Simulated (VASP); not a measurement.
# SnGeTe2 (R-3m) in VASP: single point with r2SCAN

Aim: the single point of SnGeTe2 with r2SCAN.

Program: VASP 6.6.1. These are calculated values, not measurements. Logs are shortened: lines on timing, memory, paths and dates and some standing lists are left out, and cuts for length are marked.

**1. The cell of the first run**

The structure is trigonal, space group R-3m (No. 166). The conventional cell has a = 4.362 Å, b = 4.362 Å, c = 21.444 Å, α = 90.00°, β = 90.00°, γ = 120.00°. Ge (site symmetry -3m) has 6 Te at 3.02 Å within 4.0 Å. Within 4.4 Å of Sn (site symmetry -3m) lie 6 Te at 3.16 Å and 6 Sn at 4.36 Å and 6 Ge at 4.37 Å. Te (site symmetry 3m) has 3 Ge at 3.02 Å and 3 Sn at 3.16 Å within 4.0 Å.

**2. Single point, r2SCAN**

Input file POSCAR:

```
SnGeTe2
1.0
    2.1809661051      1.2591813679      7.1479258055
   -2.1809661051      1.2591813679      7.1479258055
    0.0000000000     -2.5183627358      7.1479258055
Ge Sn Te
1 1 2
Direct
    1.0000000000      0.0000000000      0.0000000000
    0.5000000000      0.5000000000      0.5000000000
    0.2557924949      0.2557924949      0.2557924949
    0.7442075051      0.7442075051      0.7442075051
```

Input file INCAR.step1:

```
  ALGO = Normal
  EDIFF = 1E-4
  ENCUT = 520
  GGA = PE
  ISMEAR = 0
  LASPH = True
  LCHARG = False
  LREAL = False
  LWAVE = True
  NBANDS = 28
  NELM = 80
  PREC = Accurate
  SIGMA = 0.01
```

Input file INCAR.step2:

```
  ALGO = Normal
  EDIFF = 1E-7
  ENCUT = 520
  ISIF = 2
  ISMEAR = 0
  ISTART = 1
  LASPH = True
  LCHARG = False
  LMIXTAU = True
  LREAL = False
  LWAVE = False
  METAGGA = R2SCAN
  NBANDS = 28
  NELM = 80
  PREC = Accurate
  SIGMA = 0.01
```

Input file KPOINTS:

```
k-points
0
Gamma
  8 8 8
```

Potentials or basis: VASP PAW PBE potentials, release 64 (Ge_d, Sn_d, Te).

Launch:

```
> cat potpaw_PBE.64/Ge_d/POTCAR potpaw_PBE.64/Sn_d/POTCAR potpaw_PBE.64/Te/POTCAR > POTCAR
> cp INCAR.step1 INCAR
> mpirun -np 1 vasp_std > vasp.out
> cp INCAR.step2 INCAR
> mpirun -np 1 vasp_std > vasp.out
```

OUTCAR:

```text
EDIFF = 1E-7
   ENCUT = 520
   ISIF = 2
   ISMEAR = 0
   ISTART = 1
   LASPH = True
   LREAL = False
   METAGGA = R2SCAN
   NELM = 80
   PREC = Accurate

 ion  position               nearest neighbor table
   1  0.000  0.000  0.000-   4 3.02   4 3.02   3 3.02   3 3.02   4 3.02   3 3.02
   2  0.500  0.500  0.500-   3 3.16   3 3.16   4 3.16   4 3.16   3 3.16   4 3.16
   3  0.256  0.256  0.256-   1 3.02   1 3.02   1 3.02   2 3.16   2 3.16   2 3.16
   4  0.744  0.744  0.744-   1 3.02   1 3.02   1 3.02   2 3.16   2 3.16   2 3.16

  LATTYP: Found a trigonal (rhomboedric) cell.
 ALAT       =     7.5785878757
 COS(alpha) =     0.8343653301

  Lattice vectors:

 A1 = (   2.1809661051,   1.2591813679,   7.1479258055)
 A2 = (  -2.1809661051,   1.2591813679,   7.1479258055)
 A3 = (   0.0000000000,  -2.5183627358,   7.1479258055)

Analysis of symmetry for initial positions (statically):
=====================================================================
 Subroutine PRICEL returns:
 Original cell was already a primitive cell.

 Routine SETGRP: Setting up the symmetry group for a
 trigonal (rhombohedral) supercell.

 Subroutine GETGRP returns: Found 12 space group operations
 (whereof 12 operations were pure point group operations)
 out of a pool of 12 trial point group operations.

The static configuration has the point symmetry D_3d.

Analysis of symmetry for dynamics (positions and initial velocities):
=====================================================================
 Subroutine PRICEL returns:
 Original cell was already a primitive cell.

 Routine SETGRP: Setting up the symmetry group for a
 trigonal (rhombohedral) supercell.

 Subroutine GETGRP returns: Found 12 space group operations
 (whereof 12 operations were pure point group operations)
 out of a pool of 12 trial point group operations.

The dynamic configuration has the point symmetry D_3d.

 Subroutine INISYM returns: Found 12 space group operations
 (whereof 12 operations are pure point group operations),
 and found     1 'primitive' translations

----------------------------------------------------------------------------------------

                                     Primitive cell

  volume of cell :     117.7792

  direct lattice vectors                    reciprocal lattice vectors
     2.180966105  1.259181368  7.147925805     0.229256199  0.132361128  0.046633575
    -2.180966105  1.259181368  7.147925805    -0.229256199  0.132361128  0.046633575
     0.000000000 -2.518362736  7.147925805     0.000000000 -0.264722257  0.046633575

  length of vectors
     7.578587876  7.578587876  7.578587876     0.268798370  0.268798370  0.268798370

  position of ions in fractional coordinates (direct lattice)
     0.000000000  0.000000000  0.000000000
     0.500000000  0.500000000  0.500000000
     0.255792495  0.255792495  0.255792495
     0.744207505  0.744207505  0.744207505

  ion indices of the primitive-cell ions
   primitive index   ion index
                 1           1
                 2           2
                 3           3
                 4           4

----------------------------------------------------------------------------------------

 KPOINTS: k-points

Automatic generation of k-mesh.
 Grid dimensions read from file:
 generate k-points for:    8    8    8

 Generating k-lattice:

  Cartesian coordinates                     Fractional coordinates (reciprocal lattice)
     0.028657025  0.016545141  0.005829197     0.125000000 -0.000000000  0.000000000
    -0.028657025  0.016545141  0.005829197    -0.000000000  0.125000000  0.000000000
     0.000000000 -0.033090282  0.005829197     0.000000000  0.000000000  0.125000000

  Length of vectors
     0.033599796  0.033599796  0.033599796

  Shift w.r.t. Gamma in fractional coordinates (k-lattice)
     0.000000000  0.000000000  0.000000000

 Subroutine IBZKPT returns following result:
 ===========================================

 Found     65 irreducible k-points:

 Following reciprocal coordinates:
            Coordinates               Weight
  0.000000  0.000000  0.000000      1.000000
  0.125000  0.000000 -0.000000      6.000000
  0.250000  0.000000 -0.000000      6.000000
  0.375000 -0.000000  0.000000      6.000000
  0.500000  0.000000 -0.000000      3.000000
  0.125000  0.125000 -0.000000      6.000000
[... 16 lines left out ...]
  0.250000  0.125000  0.125000      6.000000
  0.375000  0.125000  0.125000      6.000000
 [... further k-points ...]
   k-points           NKPTS =     65   k-points in BZ     NKDIM =     65   number of bands    NBANDS=     28
   number of dos      NEDOS =    301   number of ions     NIONS =      4
   total plane-waves  NPLWV = 175616
   dimension x,y,z NGX =    56 NGY =   56 NGZ =   56
   dimension x,y,z NGXF=   112 NGYF=  112 NGZF=  112
   ions per type =               1   1   2
   NGX,Y,Z   is equivalent  to a cutoff of  12.28, 12.28, 12.28 a.u.
   NGXF,Y,Z  is equivalent  to a cutoff of  24.57, 24.57, 24.57 a.u.
 SYSTEM =  unknown system
   PREC   = accura    normal or accurate (medium, high low for compatibility)
   ISTART =      1    job   : 0-new  1-cont  2-samecut
   ICHARG =      0    charge: 1-file 2-atom 10-const
   ISPIN  =      1    spin polarized calculation?
   LNONCOLLINEAR =      F non collinear calculations
   LSORBIT =      F    spin-orbit coupling
   LASPH  =      T    aspherical Exc in radial PAW
   ENCUT  =  520.0 eV  38.22 Ry    6.18 a.u.  14.09 14.09 14.09*2*pi/ulx,y,z
   NELM   =     80;   NELMIN=  2; NELMDL=  0     # of ELM steps
   EDIFF  = 0.1E-06   stopping-criterion for ELM
   LREAL  =      F    real-space projection
   EDIFFG = 0.1E-05   stopping-criterion for IOM
   NSW    =      0    number of steps for IOM
   IBRION =     -1    ionic relax: 0-MD 1-quasi-New 2-CG
   NFREE  =      0    steps in history (QN), initial steepest desc. (CG)
   ISIF   =      2    stress and relaxation
   ISYM   =      2    0-nonsym 1-usesym 2-fastsym
   POTIM  = 0.5000    time-step for ionic-motion
   TEBEG  =    0.0;   TEEND  =   0.0 temperature during run
   PSTRESS=    0.0 pullay stress
   NELECT =      40.0000    total number of electrons
   NUPDOWN=      -1.0000    fix difference up-down
   EMIN   =  10.00;   EMAX   =-10.00  energy-range for DOS
   EFERMI =   0.00;   METHOD = LEGACY
   ISMEAR =     0;   SIGMA  =   0.01  broadening in eV -4-tet -1-fermi 0-gaus
   EFERMI_NEDOS =   21; number of points for ismear=-14 and -15
   IALGO  =     38    algorithm
   IMIX   =      4    mixing-type and parameters
     AMIX     =   0.40;   BMIX     =  1.00
     AMIX_MAG =   1.60;   BMIX_MAG =  1.00
  volume/ion in A,a.u.               =      29.44       198.70
  Fermi-wavevector in a.u.,A,eV,Ry     =   1.142191  2.158428 17.750159  1.304600
  Thomas-Fermi vector in A             =   2.278889
   LORBIT       =      0    0 simple, 1 ext, 2 COOP (PROOUT), +10 PAW based schemes
   METAGGA = R2SCAN    functional components
   LHFCALC =     F    Hartree Fock is set to
   AEXX    =    0.0000 exact exchange contribution
   IVDW    =     0    specifies the selected vdW correction
   LEPSILON=     F    determine dielectric tensor
   LRPA    =     F    only Hartree local field effects (RPA)
 non-spin polarized calculation
 Gauss-broadening in eV      SIGMA  =   0.01
  energy-cutoff  :      520.00
  volume of cell :      117.78
 maximum number of plane-waves:      3190
   NGX = 29   NGY = 29   NGZ = 29

 number of electron      40.0000002 magnetization

 Free energy of the ion-electron system (eV)
  ---------------------------------------------------
  ext. energy  EPLUGINS =         0.00000000
  ---------------------------------------------------
  free energy    TOTEN  =       -89.94326152 eV

  energy without entropy =      -89.94326152  energy(sigma->0) =      -89.94326152

 E-fermi :   6.5618     XC(G=0): -10.1933

 val. band max:        6.4163442005   @ k =   0.0000   0.0000   0.0000
 cond. band min:       6.6636615423   @ k =   0.5000   0.5000  -0.0000
 fundamental gap:      0.2473173418
 Fermi energy:         6.5618357560

 k-point     1 :       0.0000    0.0000    0.0000
  band No.  band energies     occupation
      1     -19.5279      2.00000
      2     -19.5279      2.00000
      3     -19.5192      2.00000
      4     -19.5192      2.00000
      5     -19.5186      2.00000
      6     -16.2013      2.00000
[... 20 lines left out ...]
     27      11.7292      0.00000
     28      11.7717      0.00000

 k-point     2 :       0.1250    0.0000   -0.0000
  band No.  band energies     occupation
      1     -19.5282      2.00000
      2     -19.5278      2.00000
      3     -19.5193      2.00000
      4     -19.5191      2.00000
      5     -19.5184      2.00000
      6     -16.2026      2.00000
[... 20 lines left out ...]
     27      11.3379      0.00000
     28      12.2500      0.00000

 k-point     3 :       0.2500    0.0000   -0.0000
  band No.  band energies     occupation
      1     -19.5290      2.00000
      2     -19.5274      2.00000
      3     -19.5195      2.00000
      4     -19.5188      2.00000
      5     -19.5180      2.00000
      6     -16.2060      2.00000
[... 20 lines left out ...]
     27      11.2396      0.00000
     28      12.9162      0.00000

 k-point     4 :       0.3750   -0.0000    0.0000
  band No.  band energies     occupation
      1     -19.5298      2.00000
      2     -19.5272      2.00000
      3     -19.5197      2.00000
      4     -19.5184      2.00000
      5     -19.5175      2.00000
      6     -16.2097      2.00000
[... 578 lines left out ...]
     27      11.6878      0.00000
     28      11.8576      0.00000

 k-point    23 :       0.2500    0.1250    0.1250
  band No.  band energies     occupation
      1     -19.5282      2.00000
      2     -19.5278      2.00000
      3     -19.5193      2.00000
      4     -19.5191      2.00000
      5     -19.5184      2.00000
      6     -16.2026      2.00000
[... 20 lines left out ...]
     27      10.9602      0.00000
     28      12.6288      0.00000

 k-point    24 :       0.3750    0.1250    0.1250
  band No.  band energies     occupation
      1     -19.5290      2.00000
      2     -19.5274      2.00000
      3     -19.5195      2.00000
      4     -19.5188      2.00000
      5     -19.5180      2.00000
      6     -16.2060      2.00000
[... 20 lines left out ...]
     27      11.3221      0.00000
     28      13.3045      0.00000

 [... further k-points ...]
[... 5 lines left out ...]
  --------------------------------------------------------------------------------------
  -------------------------------------------------------------------------------------
  Total       -0.0762467     -0.0762467     -0.0655992      0.0000000      0.0000000      0.0000000
  in kB       -1.0372015     -1.0372015     -0.8923607      0.0000000      0.0000000      0.0000000
  external PRESSURE =      -0.9889212 kB  Pullay stress =       0.0000000 kB

 VOLUME and BASIS-vectors are now :
 -----------------------------------------------------------------------------
  energy-cutoff  :      520.00
  volume of cell :      117.78
      direct lattice vectors                 reciprocal lattice vectors
     2.180966105  1.259181368  7.147925805     0.229256199  0.132361128  0.046633575
    -2.180966105  1.259181368  7.147925805    -0.229256199  0.132361128  0.046633575
     0.000000000 -2.518362736  7.147925805     0.000000000 -0.264722257  0.046633575

 POSITION                                       TOTAL-FORCE (eV/Angst)
 -----------------------------------------------------------------------------------
      0.00000      0.00000      0.00000         0.000000      0.000000     -0.000000
      0.00000      0.00000     10.72189        -0.000000     -0.000000     -0.000000
      0.00000      0.00000      5.48516         0.000000      0.000000     -0.006674
      0.00000      0.00000     15.95862         0.000000      0.000000      0.006674
 -----------------------------------------------------------------------------------
    total drift:                               -0.000000     -0.000000      0.000000

  FREE ENERGIE OF THE ION-ELECTRON SYSTEM (eV)
  ---------------------------------------------------
  free  energy   TOTEN  =       -89.9432615194 eV

  energy  without entropy=      -89.9432615194  energy(sigma->0) =      -89.94326152
```

Wall time 34 min (1 thread of Oxide Virtual Turin-like, shared host); peak memory 0.58 GiB.

What came out:

* Free energy: -89.9433 eV
* Pressure: -0.1 GPa
* Largest force: 0.007 eV/Å
* Band gap on the k mesh: 0.25 eV (least direct gap 0.29 eV)

Forces in eV/Å, atoms in the order of the input:
```
Ge   0.000  0.000  0.000
Sn   0.000  0.000  0.000
Te   0.000  0.000 -0.007
Te   0.000  0.000  0.007
```

Caveat: the PAW data sets were made with another functional, which shifts forces and pressure a little; spin-orbit coupling is left out, which moves the levels of the heavy elements. A k mesh can miss the band edges.
